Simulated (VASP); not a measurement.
# IrRh4 (I4/m) in VASP: settings compared

The runs below take IrRh4 through single point, with PBE, LDA.

Everything below comes from runs of VASP 6.6.1. Logs are shortened: lines on timing, memory, paths and dates and some standing lists are left out, and cuts for length are marked.

### Step 1. The cell of the first run

Symmetry: I4/m, No. 87, tetragonal system. The conventional cell has a = 6.073 Å, b = 6.073 Å, c = 3.841 Å, α = 90.00°, β = 90.00°, γ = 90.00°. Ir (site symmetry 4/m) has 12 Rh at 2.71 Å within 3.6 Å. Rh (site symmetry m) has 9 Rh at 2.70 to 2.73 Å and 3 Ir at 2.71 Å within 3.6 Å.

### Step 2. Single point, PBE

The input, INCAR:

```
SYSTEM = IrRh4
ALGO = Normal
EDIFF = 1E-6
ENCUT = 500
GGA = PE
GGA_COMPAT = .FALSE.
ISIF = 2
ISMEAR = -1
LASPH = .TRUE.
LCHARG = .TRUE.
LELF = .TRUE.
LREAL = .FALSE.
LVHAR = .TRUE.
LWAVE = .FALSE.
NBANDS = 42
NELM = 120
PREC = Accurate
SIGMA = 0.15
```

The input, KPOINTS:

```
k-points
0
G
  12 12 12
  0 0 0
```

The input, POSCAR:

```
IrRh4
1.0
   -3.0364756921      3.0364756921      1.9203892771
    3.0364756921     -3.0364756921      1.9203892771
    3.0364756921      3.0364756921     -1.9203892771
Ir Rh
1 4
Direct
    0.0000000000      0.0000000000      0.0000000000
    0.2009533841      0.6013713374      0.8023247215
    0.7990466159      0.3986286626      0.1976752785
    0.6013713374      0.7990466159      0.4004179533
    0.3986286626      0.2009533841      0.5995820467
```

Potentials or basis: VASP PAW PBE potentials, release 64 (Ir, Rh_pv).

On the command line:

```
$ cat potpaw_PBE.64/Ir/POTCAR potpaw_PBE.64/Rh_pv/POTCAR > POTCAR
$ mpirun -np 1 vasp_std > vasp.out
```

OUTCAR:

```text
SYSTEM = IrRh4
   EDIFF = 1E-6
   ENCUT = 500
   GGA = PE
   ISIF = 2
   ISMEAR = -1
   LASPH = .TRUE.
   LREAL = .FALSE.
   NELM = 120
   PREC = Accurate

 ion  position               nearest neighbor table
   1  0.000  0.000  0.000-   5 2.71   4 2.71   3 2.71   2 2.71   3 2.71   2 2.71   5 2.71   4 2.71
                             4 2.71   5 2.71   2 2.71   3 2.71
   2  0.201  0.601  0.802-   3 2.70   3 2.70   1 2.71   5 2.71   4 2.71   1 2.71   1 2.71   4 2.72
                             5 2.72   4 2.72   5 2.72   3 2.73
   3  0.799  0.399  0.198-   2 2.70   2 2.70   1 2.71   4 2.71   5 2.71   1 2.71   1 2.71   5 2.72
                             4 2.72   5 2.72   4 2.72   2 2.73
   4  0.601  0.799  0.400-   5 2.70   5 2.70   1 2.71   3 2.71   2 2.71   1 2.71   1 2.71   2 2.72
                             3 2.72   2 2.72   3 2.72   5 2.73
   5  0.399  0.201  0.600-   4 2.70   4 2.70   1 2.71   2 2.71   3 2.71   1 2.71   1 2.71   3 2.72
                             2 2.72   3 2.72   2 2.72   4 2.73

  LATTYP: Found a body centered tetragonal cell.
 ALAT       =     6.0729513842
 C/A-ratio  =     0.6324401944

  Lattice vectors:

 A1 = (  -3.0364756921,   3.0364756921,   1.9203892771)
 A2 = (   3.0364756921,  -3.0364756921,   1.9203892771)
 A3 = (   3.0364756921,   3.0364756921,  -1.9203892771)

Analysis of symmetry for initial positions (statically):
=====================================================================
 Subroutine PRICEL returns:
 Original cell was already a primitive cell.

 Routine SETGRP: Setting up the symmetry group for a
 body centered tetragonal supercell.

 Subroutine GETGRP returns: Found  8 space group operations
 (whereof  8 operations were pure point group operations)
 out of a pool of 16 trial point group operations.

The static configuration has the point symmetry C_4h.

Analysis of symmetry for dynamics (positions and initial velocities):
=====================================================================
 Subroutine PRICEL returns:
 Original cell was already a primitive cell.

 Routine SETGRP: Setting up the symmetry group for a
 body centered tetragonal supercell.

 Subroutine GETGRP returns: Found  8 space group operations
 (whereof  8 operations were pure point group operations)
 out of a pool of 16 trial point group operations.

The dynamic configuration has the point symmetry C_4h.

 Subroutine INISYM returns: Found  8 space group operations
 (whereof  8 operations are pure point group operations),
 and found     1 'primitive' translations

----------------------------------------------------------------------------------------

                                     Primitive cell

  volume of cell :      70.8254

  direct lattice vectors                    reciprocal lattice vectors
    -3.036475692  3.036475692  1.920389277     0.000000000  0.164664582  0.260363878
     3.036475692 -3.036475692  1.920389277     0.164664582  0.000000000  0.260363878
     3.036475692  3.036475692 -1.920389277     0.164664582  0.164664582  0.000000000

  length of vectors
     4.704068902  4.704068902  4.704068902     0.308064561  0.308064561  0.232870885

  position of ions in fractional coordinates (direct lattice)
     0.000000000  0.000000000  0.000000000
     0.200953384  0.601371337  0.802324721
     0.799046616  0.398628663  0.197675279
     0.601371337  0.799046616  0.400417953
     0.398628663  0.200953384  0.599582047

  ion indices of the primitive-cell ions
   primitive index   ion index
                 1           1
                 2           2
                 3           3
                 4           4
                 5           5

----------------------------------------------------------------------------------------

 KPOINTS: k-points

Automatic generation of k-mesh.
 Grid dimensions read from file:
 generate k-points for:   12   12   12

 Generating k-lattice:

  Cartesian coordinates                     Fractional coordinates (reciprocal lattice)
     0.000000000  0.013722048  0.021696990     0.083333333 -0.000000000  0.000000000
     0.013722048  0.000000000  0.021696990    -0.000000000  0.083333333  0.000000000
     0.013722048  0.013722048  0.000000000     0.000000000  0.000000000  0.083333333

  Length of vectors
     0.025672047  0.025672047  0.019405907

  Shift w.r.t. Gamma in fractional coordinates (k-lattice)
     0.000000000  0.000000000  0.000000000

 Subroutine IBZKPT returns following result:
 ===========================================

 Found    242 irreducible k-points:

 Following reciprocal coordinates:
            Coordinates               Weight
  0.000000  0.000000  0.000000      1.000000
  0.083333 -0.000000  0.000000      8.000000
  0.166667 -0.000000  0.000000      8.000000
  0.250000  0.000000  0.000000      8.000000
  0.333333 -0.000000  0.000000      8.000000
  0.416667 -0.000000  0.000000      8.000000
[... 16 lines left out ...]
 -0.250000  0.083333  0.000000      8.000000
 -0.083333  0.250000  0.000000      8.000000
 [... further k-points ...]
   k-points           NKPTS =    242   k-points in BZ     NKDIM =    242   number of bands    NBANDS=     42
   number of dos      NEDOS =    301   number of ions     NIONS =      5
   total plane-waves  NPLWV =  46656
   dimension x,y,z NGX =    36 NGY =   36 NGZ =   36
   dimension x,y,z NGXF=    72 NGYF=   72 NGZF=   72
   ions per type =               1   4
   NGX,Y,Z   is equivalent  to a cutoff of  12.72, 12.72, 12.72 a.u.
   NGXF,Y,Z  is equivalent  to a cutoff of  25.45, 25.45, 25.45 a.u.
 SYSTEM =  IrRh4
   PREC   = accura    normal or accurate (medium, high low for compatibility)
   ISTART =      0    job   : 0-new  1-cont  2-samecut
   ICHARG =      2    charge: 1-file 2-atom 10-const
   ISPIN  =      1    spin polarized calculation?
   LNONCOLLINEAR =      F non collinear calculations
   LSORBIT =      F    spin-orbit coupling
   LASPH  =      T    aspherical Exc in radial PAW
   ENCUT  =  500.0 eV  36.75 Ry    6.06 a.u.   8.58  8.58  8.58*2*pi/ulx,y,z
   NELM   =    120;   NELMIN=  2; NELMDL= -5     # of ELM steps
   EDIFF  = 0.1E-05   stopping-criterion for ELM
   LREAL  =      F    real-space projection
   EDIFFG = 0.1E-04   stopping-criterion for IOM
   NSW    =      0    number of steps for IOM
   IBRION =     -1    ionic relax: 0-MD 1-quasi-New 2-CG
   NFREE  =      0    steps in history (QN), initial steepest desc. (CG)
   ISIF   =      2    stress and relaxation
   ISYM   =      2    0-nonsym 1-usesym 2-fastsym
   POTIM  = 0.5000    time-step for ionic-motion
   TEBEG  =    0.0;   TEEND  =   0.0 temperature during run
   PSTRESS=    0.0 pullay stress
   NELECT =      69.0000    total number of electrons
   NUPDOWN=      -1.0000    fix difference up-down
   EMIN   =  10.00;   EMAX   =-10.00  energy-range for DOS
   EFERMI =   0.00;   METHOD = LEGACY
   ISMEAR =    -1;   SIGMA  =   0.15  broadening in eV -4-tet -1-fermi 0-gaus
   EFERMI_NEDOS =   21; number of points for ismear=-14 and -15
   IALGO  =     38    algorithm
   IMIX   =      4    mixing-type and parameters
     AMIX     =   0.40;   BMIX     =  1.00
     AMIX_MAG =   1.60;   BMIX_MAG =  1.00
  volume/ion in A,a.u.               =      14.17        95.59
  Fermi-wavevector in a.u.,A,eV,Ry     =   1.622912  3.066858 35.835603  2.633843
  Thomas-Fermi vector in A             =   2.716448
   LORBIT       =      0    0 simple, 1 ext, 2 COOP (PROOUT), +10 PAW based schemes
   GGA     = PE    functional components
   LHFCALC =     F    Hartree Fock is set to
   AEXX    =    0.0000 exact exchange contribution
   IVDW    =     0    specifies the selected vdW correction
   LEPSILON=     F    determine dielectric tensor
   LRPA    =     F    only Hartree local field effects (RPA)
 non-spin polarized calculation
  energy-cutoff  :      500.00
  volume of cell :       70.83
 maximum number of plane-waves:      1816
 NGX is ok and might be reduce to    36

 number of electron      69.0000002 magnetization

 Free energy of the ion-electron system (eV)
  ---------------------------------------------------
  ext. energy  EPLUGINS =         0.00000000
  ---------------------------------------------------
  free energy    TOTEN  =       -38.20480873 eV

  energy without entropy =      -37.71393056  energy(sigma->0) =      -37.95936964

 E-fermi :  11.1257     XC(G=0): -13.8723

 val. band max:       11.1251315996   @ k =   0.4167   0.3333   0.0833
 cond. band min:      11.1259077221   @ k =  -0.4167   0.5000  -0.0000
 fundamental gap:      0.0007761226
 Fermi energy:        11.1257262860

 k-point     1 :       0.0000    0.0000    0.0000
  band No.  band energies     occupation
      1     -35.7465      2.00000
      2     -35.7272      2.00000
      3     -35.6246      2.00000
      4     -35.6246      2.00000
      5     -35.6034      2.00000
      6     -35.6034      2.00000
[... 34 lines left out ...]
     41      16.5355      0.00000
     42      17.3534      0.00000

 k-point     2 :       0.0833   -0.0000    0.0000
  band No.  band energies     occupation
      1     -35.7523      2.00000
      2     -35.7269      2.00000
      3     -35.6540      2.00000
      4     -35.6495      2.00000
      5     -35.5974      2.00000
      6     -35.5712      2.00000
[... 34 lines left out ...]
     41      17.2054      0.00000
     42      17.8118      0.00000

 k-point     3 :       0.1667   -0.0000    0.0000
  band No.  band energies     occupation
      1     -35.7665      2.00000
      2     -35.7320      2.00000
      3     -35.6847      2.00000
      4     -35.6616      2.00000
      5     -35.6002      2.00000
      6     -35.5295      2.00000
[... 897 lines left out ...]
      4     -35.6385      2.00000
      5     -35.6263      2.00000
      6     -35.5293      2.00000
[... 34 lines left out ...]
     41      17.7443      0.00000
     42      18.6735      0.00000

 k-point    24 :      -0.0833    0.2500    0.0000
  band No.  band energies     occupation
      1     -35.7709      2.00000
      2     -35.7239      2.00000
      3     -35.6869      2.00000
      4     -35.6550      2.00000
      5     -35.6090      2.00000
      6     -35.5381      2.00000
[... 34 lines left out ...]
     41      17.9619      0.00000
     42      18.1059      0.00000

 [... further k-points ...]

------------------------ aborting loop because EDIFF is reached ----------------------------------------

  FORCE on cell =-STRESS in cart. coord.  units (eV):
  Direction    XX          YY          ZZ          XY          YZ          ZX
  --------------------------------------------------------------------------------------
  -------------------------------------------------------------------------------------
  Total        0.0630424      0.0630424      0.0639348     -0.0000000     -0.0000000     -0.0000000
  in kB        1.4261144      1.4261144      1.4463023     -0.0000011     -0.0000000     -0.0000000
  external PRESSURE =       1.4328437 kB  Pullay stress =       0.0000000 kB

 VOLUME and BASIS-vectors are now :
 -----------------------------------------------------------------------------
  energy-cutoff  :      500.00
  volume of cell :       70.83
      direct lattice vectors                 reciprocal lattice vectors
    -3.036475692  3.036475692  1.920389277     0.000000000  0.164664582  0.260363878
     3.036475692 -3.036475692  1.920389277     0.164664582  0.000000000  0.260363878
     3.036475692  3.036475692 -1.920389277     0.164664582  0.164664582  0.000000000

 POSITION                                       TOTAL-FORCE (eV/Angst)
 -----------------------------------------------------------------------------------
      0.00000      0.00000      0.00000         0.000000     -0.000000      0.000000
      3.65210      1.22038      0.00000        -0.006102     -0.007557      0.000000
     -0.61562      1.81610      1.92039         0.006102      0.007557     -0.000000
      1.81610      0.61562      1.92039         0.007557     -0.006102     -0.000000
      1.22038      2.42085      0.00000        -0.007557      0.006102      0.000000
 -----------------------------------------------------------------------------------
    total drift:                                0.000000      0.000000     -0.000000

  FREE ENERGIE OF THE ION-ELECTRON SYSTEM (eV)
  ---------------------------------------------------
  free  energy   TOTEN  =       -38.2048087297 eV

  energy  without entropy=      -37.7139305591  energy(sigma->0) =      -37.95936964
```

It took 18 min on 1 thread of Intel Xeon 8259CL, shared host; peak memory 0.61 GiB.

What came out:

```
Free energy            : -38.2048 eV
Pressure               : 0.1 GPa
Largest force          : 0.010 eV/Å
Band gap on the k mesh : zero (an odd number of electrons rules out a gap without spin polarisation)
```

Forces on the atoms (eV/Å):
```
Ir   0.000  0.000  0.000
Rh  -0.006 -0.008  0.000
Rh   0.006  0.008  0.000
Rh   0.008 -0.006  0.000
Rh  -0.008  0.006  0.000
```

Caveat: spin-orbit coupling is left out, which moves the levels of the heavy elements.

### Step 3. Single point, LDA

The input, INCAR:

```
PREC = Accurate
ENCUT = 500
EDIFF = 1E-6
ISMEAR = -1
SIGMA = 0.15
LREAL = F
LASPH = T
NELM = 120
ALGO = Normal
ISIF = 2
LWAVE = F
LCHARG = T
LELF = T
LVHAR = T
NBANDS = 42
GGA_COMPAT = F
```

The input, KPOINTS:

```
regular mesh
0
Gamma
  12 12 12
```

POSCAR is that of step 2.

Potentials or basis: VASP PAW LDA potentials, release 64 (Ir, Rh_pv).

On the command line:

```
$ cat potpaw_LDA.64/Ir/POTCAR potpaw_LDA.64/Rh_pv/POTCAR > POTCAR
$ mpirun -np 1 vasp_std > vasp.out
```

Run time: 15 min. Hardware: 1 thread of Intel Xeon 8259CL, shared host; peak memory 0.58 GiB.

Results (log left out):

- Free energy: -45.1816 eV
- Pressure: -15.4 GPa
- Largest force: 0.011 eV/Å
- Band gap on the k mesh: zero (an odd number of electrons rules out a gap without spin polarisation)

Forces on the atoms (eV/Å):
```
Ir   0.000  0.000  0.000
Rh   0.004  0.010  0.000
Rh  -0.004 -0.010  0.000
Rh  -0.010  0.004  0.000
Rh   0.010 -0.004  0.000
```

Levels at points of the mesh, in eV from the Fermi level:
| k point | band 32 | band 33 | band 34 | band 35 | band 36 | band 37 | band 38 | band 39 |
| --- | --- | --- | --- | --- | --- | --- | --- | --- |
| (0.00, 0.00, 0.00) | -0.98 | -0.85 | -0.78 | 0.25 | 0.35 | 0.56 | 0.56 | 5.17 |
| (0.50, 0.00, 0.00) | -0.90 | -0.73 | -0.09 | 0.15 | 0.48 | 0.64 | 0.66 | 1.00 |
| (0.50, 0.50, 0.00) | -1.04 | -0.19 | -0.05 | 0.31 | 0.59 | 0.64 | 1.07 | 1.07 |
| (0.50, 0.50, 0.50) | -0.71 | -0.71 | -0.51 | 0.65 | 0.99 | 0.99 | 1.07 | 1.07 |

Caveat: the cell stands under tension; spin-orbit coupling is left out, which moves the levels of the heavy elements.
